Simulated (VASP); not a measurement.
Write the native input for VASP 6.6.1 that does the following.

* Task: single point
* Functional: RPBE
* Potentials or basis: VASP PAW PBE potentials, release 64 (Ni)
* Cutoff: 520 eV
* k mesh: 15 × 15 × 15
* Occupations: fermi-dirac, width 0.1 eV
* Spin: no spin polarisation
* Dipole correction: no
* Further INCAR settings: ALGO = Normal; EDIFF = 1e-07; NBANDS = 11

The structure of Ni lies in POSCAR:

```
Ni
1.0
    0.0000000000      1.7740934967      1.7740934967
    1.7740934967      0.0000000000      1.7740934967
    1.7740934967      1.7740934967      0.0000000000
Ni
1
Direct
    0.0000000000      0.0000000000      0.0000000000
```

These files were run (other wordings do the same):

INCAR

```
PREC = Accurate
ENCUT = 520
EDIFF = 1E-7
ISMEAR = -1
SIGMA = 0.1
LREAL = False
LASPH = True
NELM = 100
ALGO = Normal
ISIF = 2
LWAVE = False
LCHARG = False
GGA = RP
NBANDS = 11
```

KPOINTS

```
Automatic mesh
0
Gamma
  15 15 15
```

Potentials or basis: VASP PAW PBE potentials, release 64 (Ni).

Run with:

```console
$ cat potpaw_PBE.64/Ni/POTCAR > POTCAR
$ mpirun -np 1 vasp_std > vasp.out
```

Results of the run:

```
Pressure               : 0.2 GPa
Band gap on the k mesh : zero (band 5 reaches 9.11 eV, above the bottom of band 6 at 8.20 eV)
```

Caveat: the PAW data sets were made with another functional, which shifts forces and pressure a little; the run has no spin polarisation.

It took 6.4 s on 1 thread of Intel(R) Xeon(R) 6975P-C (Granite Rapids), on a shared host, peak memory 0.12 GiB.
